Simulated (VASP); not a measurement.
Wanted: the native input for a VASP 6.6.1 run.

| Quantity | Value |
| --- | --- |
| Task | relaxation of shape and atoms at fixed volume |
| Functional | PBE |
| Dispersion | D3(BJ) |
| Potentials or basis | VASP PAW PBE potentials, release 64 (Te, Mo_sv) |
| Cutoff | 600 eV |
| k mesh | 10 × 10 × 2 |
| Occupations | gaussian, width 0.05 eV |
| Spin | no spin polarisation |
| Dipole correction | no |
| Further INCAR settings | ALGO = Normal; EDIFF = 1e-06; IBRION = 2; EDIFFG = -0.01; NSW = 60; ISIF = 4 |

The structure of Te2Mo lies in POSCAR:

```
Te2Mo
1.0
    3.5195899626      0.0000000000      0.0000000000
   -1.7597949813      3.0480543185      0.0000000000
    0.0000000000      0.0000000000     13.7918733043
Te Mo
4 2
Direct
    0.3333333333      0.6666666667      0.6173445263
    0.6666666667      0.3333333333      0.1173445263
    0.3333333333      0.6666666667      0.8826554737
    0.6666666667      0.3333333333      0.3826554737
    0.3333333333      0.6666666667      0.2500000000
    0.6666666667      0.3333333333      0.7500000000
```

These files were run (other wordings do the same):

INCAR

```
SYSTEM = Te2Mo
PREC = Accurate
ENCUT = 600
EDIFF = 1E-6
ISMEAR = 0
SIGMA = 0.05
LREAL = .False.
LASPH = .True.
NELM = 60
ALGO = Normal
ISIF = 4
LWAVE = .False.
LCHARG = .False.
GGA = PE
IVDW = 12
IBRION = 2
NSW = 60
EDIFFG = -0.01
```

KPOINTS

```
regular mesh
0
Gamma
  10 10 2
  0 0 0
```

Potentials or basis: VASP PAW PBE potentials, release 64 (Te, Mo_sv).

Launch:

```console
$ cat potpaw_PBE.64/Te/POTCAR potpaw_PBE.64/Mo_sv/POTCAR > POTCAR
$ mpirun -np 1 vasp_std > vasp.out
```

Results of the run:

| Item | Value |
| --- | --- |
| Energy gained by relaxing | 1.7 meV/atom |
| Ionic steps | 5 |
| Pressure after relaxing | -0.9 GPa |
| Band gap on the k mesh | 0.65 eV (least direct gap 1.15 eV) |
| Dispersion energy per atom | -0.543 eV |

Caveat: spin-orbit coupling is left out, which moves the levels of the heavy elements.

Run time: 14 min on 1 thread of Intel Xeon 8259CL (shared host), peak memory 0.39 GiB.
